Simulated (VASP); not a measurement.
A run of VASP 6.6.1 is set up as follows.

File INCAR:

```
  ALGO = Normal
  EDIFF = 1E-7
  ENCUT = 520
  GGA = PE
  ISIF = 2
  ISMEAR = 0
  LASPH = True
  LCHARG = False
  LREAL = Auto
  LUSENCCL = False
  LWAVE = False
  NBANDS = 237
  NELM = 80
  PREC = Accurate
  SIGMA = 0.03
```

The input KPOINTS:

```
k-points
0
Gamma
  2 2 2
```

POSCAR

```
Ge2Sb2Te5
1.0
    0.0055410509     -0.0090328529    -12.0524111993
   -8.9948373588      8.9795763196      0.0109304278
    5.9886155364      8.9679901409     -3.0090986856
Te Ge Sb
30 12 12
Direct
    0.8987721118      0.2614274926      0.3916107016
    0.7946596090      0.1974619254      0.8069715243
    0.7088037406      0.1345270597      0.2033804235
    0.6037082012      0.0679584860      0.5950004562
    0.5072087253      0.0010603937     -0.0127138307
    0.8985695471      0.6053269830      0.3984840045
    0.8007899879      0.5334767977      0.8056274349
    0.7015396875      0.4722259335      0.2018775890
    0.5967831945      0.4087801451      0.5977522265
    0.5112863904      0.3400104136     -0.0101770846
    0.4075761673      0.2749360280      0.3999038737
    0.3085411775      0.2053006316      0.7880531489
    0.2021219018      0.1281875209      0.1996388383
    0.1006766304      0.0538630911      0.6035088304
   -0.0065196319      0.0175723709      0.0507517886
    0.9049434347      0.9230087379      0.3989076522
    0.8066224175      0.8552119891      0.8005018691
    0.7031925554      0.7876131806      0.2102525512
    0.6088898063      0.7210895228      0.5894175399
    0.5007931576      0.6523362602     -0.0100636196
    0.4067987056      0.5992841457      0.4029020253
    0.3024126547      0.5405050464      0.7911118228
    0.2033453334      0.4719632087      0.1987301260
    0.1034840645      0.3995256591      0.6089604064
   -0.0018659481      0.3384305618      0.0035778250
    0.4061088308      0.9224836353      0.3977116978
    0.2940233603      0.8570997043      0.7915265556
    0.1972632277      0.7979619456      0.1931082478
    0.1018077321      0.7394158429      0.6086299317
   -0.0007476440      0.6663143024      0.0014736173
    0.5488563760      0.2212461309      0.7879408217
    0.1415887149      0.9262409689      0.4033399659
    0.4434282340      0.4790311286      0.2089131756
    0.3442214401      0.4141751015      0.5992904322
    0.6463612737      0.9089365363      0.4065837094
    0.2379197948      0.6620349493     -0.0053286933
    0.0370203073      0.5319000315      0.8100566931
    0.9408094243      0.4858191929      0.2018599595
    0.7451964547      0.3438991152      0.0170027246
    0.6468881550      0.2944729148      0.4002283938
    0.9420352836      0.7955101073      0.1908422408
    0.8526150071      0.7365426263      0.6021109903
    0.4577743052      0.1358568254      0.1950268615
    0.3560089731      0.0571135774      0.5837492646
    0.2526551261      0.9931626508     -0.0215272009
    0.2552948636      0.3495018693     -0.0087259786
    0.1363609193      0.2564643700      0.4023817975
    0.0376189848      0.1955447847      0.8225257981
    0.8478626521      0.0561692650      0.6020914316
    0.7525369380     -0.0094280797      0.0230998377
    0.5622776596      0.8528117325      0.7767348641
    0.4522516871      0.7884726701      0.1683168680
    0.1488800462      0.6104567631      0.4210897417
    0.8419482499      0.4063724191      0.6059781273
```

Potentials or basis: VASP PAW PBE potentials, release 64 (Te, Ge_d, Sb).

Command:

```bash
$ cat potpaw_PBE.64/Te/POTCAR potpaw_PBE.64/Ge_d/POTCAR potpaw_PBE.64/Sb/POTCAR > POTCAR
$ mpirun -np 1 vasp_std > vasp.out
```

Problem. Estimate the largest force.

Solution. 0.056 eV/Å.

Problem. What does it give for the pressure?

Solution. 2.2 GPa.

Problem. Predict the band gap on the k mesh.

Solution. 0.12 eV (least direct gap 0.20 eV).

Forces in eV/Å, atoms in the order of the input:
```
Te  -0.029  0.023  0.039
Te   0.001  0.025  0.017
Te   0.012  0.028 -0.005
Te  -0.023 -0.029  0.011
Te  -0.010 -0.008 -0.007
Te  -0.011 -0.015  0.018
Te   0.010  0.016 -0.003
Te   0.003 -0.001 -0.011
Te  -0.014 -0.004  0.006
Te  -0.013  0.007 -0.016
Te  -0.027  0.011 -0.024
Te  -0.006  0.000 -0.006
Te   0.016 -0.005  0.007
Te   0.014 -0.022  0.004
Te   0.005 -0.004 -0.003
Te   0.011 -0.010  0.031
Te   0.012 -0.003 -0.004
Te   0.015  0.032  0.005
Te  -0.013 -0.022  0.002
Te   0.011 -0.029  0.000
Te  -0.004  0.000 -0.016
Te  -0.020  0.012  0.000
Te  -0.002  0.012  0.026
Te  -0.005  0.025  0.007
Te  -0.023  0.043  0.028
Te   0.012 -0.013 -0.023
Te   0.008 -0.026 -0.001
Te  -0.006  0.005  0.008
Te  -0.001  0.026  0.004
Te   0.021 -0.008  0.007
Ge   0.001 -0.001 -0.011
Ge   0.009  0.004 -0.012
Ge  -0.013 -0.007 -0.028
Ge  -0.009  0.009 -0.018
Ge  -0.006  0.015 -0.007
Ge  -0.015 -0.010  0.002
Ge  -0.010  0.005 -0.007
Ge   0.010 -0.022  0.007
Ge  -0.006 -0.006 -0.003
Ge   0.011 -0.018 -0.018
Ge   0.000 -0.008  0.013
Ge   0.015  0.004  0.006
Sb   0.004  0.012 -0.011
Sb   0.016  0.002  0.009
Sb   0.000  0.015  0.016
Sb  -0.003 -0.017 -0.003
Sb   0.002 -0.007  0.001
Sb   0.012 -0.011 -0.005
Sb  -0.007 -0.014 -0.019
Sb   0.003 -0.013  0.000
Sb   0.016  0.003  0.003
Sb   0.026  0.013 -0.026
Sb  -0.002 -0.013 -0.008
Sb   0.001  0.000  0.017
```

Caveat: spin-orbit coupling is left out, which moves the levels of the heavy elements. A k mesh can miss the band edges.

Time and hardware: the PBE single point behind this (54 atoms in its input) took 7.1 min (wall time) on one NVIDIA H100 GPU, with one MPI rank of AMD EPYC 7R13 (Zen 3). The host and GPU were shared, so the time is rough.
